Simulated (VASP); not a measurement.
Set up this calculation in VASP 6.6.1, as the native input.

* Task: single point
* Functional: PBE
* Dispersion: D3(BJ)
* Potentials or basis: VASP PAW PBE potentials, release 64 (In_d, Sb)
* Cutoff: 400 eV
* k mesh: 6 × 6 × 1
* Occupations: gaussian, width 0.05 eV
* Spin: no spin polarisation
* Dipole correction: yes
* Further INCAR settings: ALGO = Normal; EDIFF = 1e-06; NBANDS = 26; NELMDL = -8

The structure of InSb lies in POSCAR:

```
InSb
1.0
    4.6453220799      0.0000000000      0.0000000000
   -2.3226610400      4.0229669299      0.0000000000
    0.0000000000      0.0000000000     19.0491156800
In Sb
2 2
Direct
    0.3333333333      0.6666666667      0.2768925303
    0.1111111111      1.2222222222      0.5380362980
    0.6666666667      0.3333333333      0.2362314385
    0.4444444444      0.8888888889      0.4973752062
```

This cell differs from its parent crystal: layers slid over each other.

The input as run:

INCAR

```
SYSTEM = InSb
PREC     = Accurate       ! precision mode
ENCUT    = 400            ! plane-wave cutoff, eV
EDIFF    = 1E-6           ! SCF threshold, eV
ISMEAR   = 0              ! smearing method
SIGMA    = 0.05           ! smearing width, eV
LREAL    = .False.        ! projectors in reciprocal space
LASPH    = .True.         ! aspherical terms in the spheres
NELM     = 120            ! most SCF steps
ALGO     = Normal         ! electronic algorithm
ISIF     = 2              ! what is computed and relaxed
LWAVE    = .False.        ! write WAVECAR
LCHARG   = .False.        ! write CHGCAR
LDIPOL   = .True.       
IDIPOL   = 3            
DIPOL    = 0.5 0.5 0.387
GGA      = PE             ! functional
IVDW     = 12             ! dispersion correction
NBANDS   = 26             ! bands
GGA_COMPAT= .False.      
NELMDL   = -8
```

KPOINTS

```
regular mesh
0
Gamma
  6 6 1
  0 0 0
```

Potentials or basis: VASP PAW PBE potentials, release 64 (In_d, Sb).

Run with:

```bash
$ cat potpaw_PBE.64/In_d/POTCAR potpaw_PBE.64/Sb/POTCAR > POTCAR
$ mpirun -np 1 vasp_std > vasp.out
```

It gave:

The largest force is 0.210 eV/Å, the band gap on the k mesh is 0.09 eV and the dispersion energy per atom is -0.183 eV.

Caveat: the cell differs from its parent crystal (layers slid over each other); semilocal functionals underestimate gaps, and a narrow one can read as zero; spin-orbit coupling is left out, which moves the levels of the heavy elements.

Run time: 2.2 min on 1 thread of Intel(R) Xeon(R) Processor (Emerald Rapids) (shared host), peak memory 0.36 GiB.
